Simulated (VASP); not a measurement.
A run of VASP 6.6.1 is set up as follows.

POSCAR

```
Li2Se
1.0
    0.0000000000      3.0614739876      2.9935210596
    3.0614739876      0.0000000000      2.9935210596
    3.0614739876      3.0614739876      0.0000000000
Se Li
1 2
Direct
    0.0000000000      0.0000000000      0.0000000000
    0.2500000000      0.2500000000      0.2500000000
    0.7500000000      0.7500000000      0.7500000000
```

INCAR.step1

```
SYSTEM = Li2Se
PREC     = Accurate       ! precision mode
ENCUT    = 520            ! plane-wave cutoff, eV
EDIFF    = 1E-5           ! SCF threshold, eV
ISMEAR   = 0              ! smearing method
SIGMA    = 0.01           ! smearing width, eV
LREAL    = .FALSE.        ! projectors in reciprocal space
LASPH    = .TRUE.         ! aspherical terms in the spheres
NELM     = 100            ! most SCF steps
ALGO     = Normal         ! electronic algorithm
ISIF     = 2              ! what is computed and relaxed
LWAVE    = .TRUE.         ! write WAVECAR
LCHARG   = .FALSE.        ! write CHGCAR
NBANDS   = 13             ! bands
GGA      = PE             ! functional
```

Contents of INCAR.step2:

```
SYSTEM = Li2Se
PREC     = Accurate       ! precision mode
ENCUT    = 520            ! plane-wave cutoff, eV
EDIFF    = 1E-6           ! SCF threshold, eV
ISMEAR   = 0              ! smearing method
SIGMA    = 0.01           ! smearing width, eV
LREAL    = .FALSE.        ! projectors in reciprocal space
LASPH    = .TRUE.         ! aspherical terms in the spheres
NELM     = 100            ! most SCF steps
ALGO     = Normal         ! electronic algorithm
ISIF     = 2              ! what is computed and relaxed
LWAVE    = .FALSE.        ! write WAVECAR
LCHARG   = .FALSE.        ! write CHGCAR
GGA      = PE             ! functional
LHFCALC  = .TRUE.         ! exact exchange
HFSCREEN = 0.2079         ! screening, 1/A
PRECFOCK = Normal       
NBANDS   = 13             ! bands
ISTART   = 1
```

KPOINTS

```
regular mesh
0
G
  6 6 6
  0 0 0
```

Potentials or basis: VASP PAW PBE potentials, release 64 (Se, Li_sv).

The run is started by

```sh
$ cat potpaw_PBE.64/Se/POTCAR potpaw_PBE.64/Li_sv/POTCAR > POTCAR
$ cp INCAR.step1 INCAR
$ mpirun -np 1 vasp_std > vasp.out
$ cp INCAR.step2 INCAR
$ mpirun -np 1 vasp_std > vasp.out
```

Q: Predict the band gap on the k mesh.

A: 3.75 eV, indirect (least direct gap 4.14 eV).

Caveat: the cell differs from its parent crystal (biaxial xy strain +2.3%). A k mesh can miss the band edges.

Timing: the HSE06 single point behind this (3 atoms in its input) took 28 min of wall time on one MPI rank of AMD EPYC 9R45 (Zen 5). The host was shared, so the time is rough.
